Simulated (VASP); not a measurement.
# Ge4S (P-1) in VASP: single point with PBE

Aim: the single point of Ge4S with PBE.

Program: VASP 6.6.1. These are calculated values, not measurements. Logs are shortened: lines on timing, memory, paths and dates and some standing lists are left out, and cuts for length are marked.

### Step 1. The cell of the first run

The typed cell holds 5 atoms: a = 4.818 Å, b = 3.987 Å, c = 5.879 Å, α = 76.99°, β = 94.47°, γ = 103.42°.

The cell was generated, and may not be a known phase.

### Step 2. Single point, PBE

The input, INCAR:

```
SYSTEM = Ge4S
ALGO     = Normal         ! electronic algorithm
EDIFF    = 1E-6           ! SCF threshold, eV
ENCUT    = 500            ! plane-wave cutoff, eV
GGA      = PE             ! functional
GGA_COMPAT= .False.      
ISIF     = 2              ! what is computed and relaxed
ISMEAR   = 0              ! smearing method
LASPH    = .True.         ! aspherical terms in the spheres
LCHARG   = .False.        ! write CHGCAR
LREAL    = .False.        ! projectors in reciprocal space
LWAVE    = .False.        ! write WAVECAR
NBANDS   = 39             ! bands
NELM     = 120            ! most SCF steps
PREC     = Accurate       ! precision mode
SIGMA    = 0.2            ! smearing width, eV
```

The input, KPOINTS:

```
k-points
0
Gamma
  4 4 3
  0 0 0
```

The input, POSCAR:

```
Ge4S
1.0
    4.7207122766     -0.8966655485     -0.3497328467
   -0.1971667807      3.9804577439     -0.1213257156
    0.2402019757      1.5111552250      5.6765983486
Ge S
4 1
Direct
    0.0000000000      0.5000000000      0.0000000000
    0.6970458375      0.8865892388      0.6548502916
    0.3029541625      0.1134107612      0.3451497084
    0.0000000000      0.5000000000      0.5000000000
    0.5000000000      0.0000000000      0.0000000000
```

Potentials or basis: VASP PAW PBE potentials, release 64 (Ge_d, S).

Started as:

```bash
cat potpaw_PBE.64/Ge_d/POTCAR potpaw_PBE.64/S/POTCAR > POTCAR
mpirun -np 1 vasp_std > vasp.out
```

OUTCAR:

```text
SYSTEM = Ge4S
   EDIFF = 1E-6
   ENCUT = 500
   GGA = PE
   ISIF = 2
   ISMEAR = 0
   LASPH = .True.
   LREAL = .False.
   NELM = 120
   PREC = Accurate

 ion  position               nearest neighbor table
   1  0.000  0.500  0.000-   5 2.75   5 2.75   2 2.79   3 2.79
   2  0.697  0.887  0.655-   5 2.48   4 2.55   4 2.69   3 2.69   1 2.79
   3  0.303  0.113  0.345-   5 2.48   4 2.55   4 2.69   2 2.69   1 2.79
   4  0.000  0.500  0.500-   3 2.55   2 2.55   3 2.69   2 2.69
   5  0.500  0.000  0.000-   2 2.48   3 2.48   1 2.75   1 2.75

  LATTYP: Found a triclinic cell.
 ALAT       =     6.9299376512
 B/A-ratio  =     1.1865960226
 C/A-ratio  =     2.4740426635
 COS(alpha) =     0.0103232347
 COS(beta)  =     0.7015187961
 COS(gamma) =     0.7113900465

  Lattice vectors:

 A1 = (   4.9178790573,  -4.8771232924,  -0.2284071311)
 A2 = (   5.1580810330,  -3.3659680674,   5.4481912175)
 A3 = (   4.6346418866, -11.8798914863, -11.4602781127)

Analysis of symmetry for initial positions (statically):
=====================================================================
 Subroutine PRICEL returns:
 Original cell was already a primitive cell.

 Routine SETGRP: Setting up the symmetry group for a
 triclinic supercell.

 Subroutine GETGRP returns: Found  2 space group operations
 (whereof  2 operations were pure point group operations)
 out of a pool of  2 trial point group operations.

The static configuration has the point symmetry S_2 .

Analysis of symmetry for dynamics (positions and initial velocities):
=====================================================================
 Subroutine PRICEL returns:
 Original cell was already a primitive cell.

 Routine SETGRP: Setting up the symmetry group for a
 triclinic supercell.

 Subroutine GETGRP returns: Found  2 space group operations
 (whereof  2 operations were pure point group operations)
 out of a pool of  2 trial point group operations.

The dynamic configuration has the point symmetry S_2 .

 Subroutine INISYM returns: Found  2 space group operations
 (whereof  2 operations are pure point group operations),
 and found     1 'primitive' translations

----------------------------------------------------------------------------------------

                                     Primitive cell

  volume of cell :     106.9933

  direct lattice vectors                    reciprocal lattice vectors
[... 88 lines left out ...]
   LNONCOLLINEAR =      F non collinear calculations
   LSORBIT =      F    spin-orbit coupling
   LASPH  =      T    aspherical Exc in radial PAW
   ENCUT  =  500.0 eV  36.75 Ry    6.06 a.u.   8.78  7.27 10.72*2*pi/ulx,y,z
   NELM   =    120;   NELMIN=  2; NELMDL= -5     # of ELM steps
   EDIFF  = 0.1E-05   stopping-criterion for ELM
   LREAL  =      F    real-space projection
   EDIFFG = 0.1E-04   stopping-criterion for IOM
   NSW    =      0    number of steps for IOM
   IBRION =     -1    ionic relax: 0-MD 1-quasi-New 2-CG
   NFREE  =      0    steps in history (QN), initial steepest desc. (CG)
   ISIF   =      2    stress and relaxation
   ISYM   =      2    0-nonsym 1-usesym 2-fastsym
   POTIM  = 0.5000    time-step for ionic-motion
   TEBEG  =    0.0;   TEEND  =   0.0 temperature during run
   PSTRESS=    0.0 pullay stress
   NELECT =      62.0000    total number of electrons
   NUPDOWN=      -1.0000    fix difference up-down
   EMIN   =  10.00;   EMAX   =-10.00  energy-range for DOS
   EFERMI =   0.00;   METHOD = LEGACY
   ISMEAR =     0;   SIGMA  =   0.20  broadening in eV -4-tet -1-fermi 0-gaus
   EFERMI_NEDOS =   21; number of points for ismear=-14 and -15
   IALGO  =     38    algorithm
   IMIX   =      4    mixing-type and parameters
     AMIX     =   0.40;   BMIX     =  1.00
     AMIX_MAG =   1.60;   BMIX_MAG =  1.00
  volume/ion in A,a.u.               =      21.40       144.41
  Fermi-wavevector in a.u.,A,eV,Ry     =   1.364855  2.579202 25.345331  1.862829
  Thomas-Fermi vector in A             =   2.491134
   LORBIT       =      0    0 simple, 1 ext, 2 COOP (PROOUT), +10 PAW based schemes
   GGA     = PE    functional components
   LHFCALC =     F    Hartree Fock is set to
   AEXX    =    0.0000 exact exchange contribution
   IVDW    =     0    specifies the selected vdW correction
   LEPSILON=     F    determine dielectric tensor
   LRPA    =     F    only Hartree local field effects (RPA)
 non-spin polarized calculation
 Gauss-broadening in eV      SIGMA  =   0.20
  energy-cutoff  :      500.00
  volume of cell :      106.99
 maximum number of plane-waves:      2730
   NGX = 17   NGY = 15   NGZ = 21

 number of electron      62.0000007 magnetization

 Free energy of the ion-electron system (eV)
  ---------------------------------------------------
  ext. energy  EPLUGINS =         0.00000000
  ---------------------------------------------------
  free energy    TOTEN  =       -20.92185067 eV

  energy without entropy =      -20.88003055  energy(sigma->0) =      -20.90094061

 E-fermi :   5.2033     XC(G=0): -10.2755

 val. band max:        5.1871660577   @ k =   0.2500   0.0000   0.0000
 cond. band min:       5.2578613137   @ k =   0.2500   0.5000   0.0000
 fundamental gap:      0.0706952560
 Fermi energy:         5.2033415762

 k-point     1 :       0.0000    0.0000    0.0000
  band No.  band energies     occupation
      1     -19.7281      2.00000
      2     -19.7125      2.00000
      3     -19.6905      2.00000
      4     -19.6747      2.00000
      5     -19.6615      2.00000
      6     -19.6466      2.00000
[... 997 lines left out ...]
     38      10.8265      0.00000
     39      11.0446      0.00000

 [... further k-points ...]
[... 5 lines left out ...]
  --------------------------------------------------------------------------------------
  -------------------------------------------------------------------------------------
  Total        0.3519214      0.0399126      0.0423599     -0.1203974      0.0687010     -0.0072307
  in kB        5.2698667      0.5976736      0.6343210     -1.8028972      1.0287666     -0.1082770
  external PRESSURE =       2.1672871 kB  Pullay stress =       0.0000000 kB

 VOLUME and BASIS-vectors are now :
 -----------------------------------------------------------------------------
  energy-cutoff  :      500.00
  volume of cell :      106.99
      direct lattice vectors                 reciprocal lattice vectors
     4.720712277 -0.896665549 -0.349732847     0.212899316  0.010188431 -0.011720952
    -0.197166781  3.980457744 -0.121325716     0.042633597  0.251245567 -0.068687566
     0.240201976  1.511155225  5.676598349     0.014027844  0.005997567  0.173971659

 POSITION                                       TOTAL-FORCE (eV/Angst)
 -----------------------------------------------------------------------------------
     -0.09858      1.99023     -0.06066         0.000000     -0.000000      0.000000
      3.27304      3.89359      3.36598        -0.030388     -0.042936      0.033304
      1.49070      0.70135      1.83956         0.030388      0.042936     -0.033304
      0.02152      2.74581      2.77764         0.000000     -0.000000      0.000000
      2.36036     -0.44833     -0.17487         0.000000      0.000000     -0.000000
 -----------------------------------------------------------------------------------
    total drift:                               -0.000000      0.000000      0.000000

  FREE ENERGIE OF THE ION-ELECTRON SYSTEM (eV)
  ---------------------------------------------------
  free  energy   TOTEN  =       -20.9218506722 eV

  energy  without entropy=      -20.8800305550  energy(sigma->0) =      -20.90094061
```

It took 2.4 min on 1 thread of AMD EPYC (Zen 3), shared host; peak memory 0.22 GiB.

Results:

```
Free energy            : -20.9219 eV
Pressure               : 0.2 GPa
Largest force          : 0.062 eV/Å
Band gap on the k mesh : zero (bands 31 and 32 overlap by 0.95 eV)
```

Forces on the atoms (eV/Å):
```
Ge   0.000  0.000  0.000
Ge  -0.030 -0.043  0.033
Ge   0.030  0.043 -0.033
Ge   0.000  0.000  0.000
S    0.000  0.000  0.000
```

Levels at points of the mesh, in eV from the Fermi level:
| k point | band 29 | band 30 | band 31 | band 32 | band 33 | band 34 |
| --- | --- | --- | --- | --- | --- | --- |
| (0.00, 0.00, 0.00) | -2.25 | -1.01 | -0.56 | 0.80 | 0.99 | 1.65 |
| (0.50, 0.00, 0.00) | -1.80 | -1.20 | -0.43 | 0.82 | 1.88 | 2.14 |
| (0.00, 0.50, 0.00) | -2.67 | -1.81 | -1.80 | -0.39 | 1.47 | 2.18 |
| (0.50, 0.50, 0.00) | -2.34 | -1.88 | -1.11 | 1.09 | 1.23 | 2.26 |

Caveat: the k points lie up to 0.41 Å⁻¹ apart, too coarse for converged energies and pressures of a metal.

The gap in the log of VASP goes by the Fermi energy; the results here count the filled bands.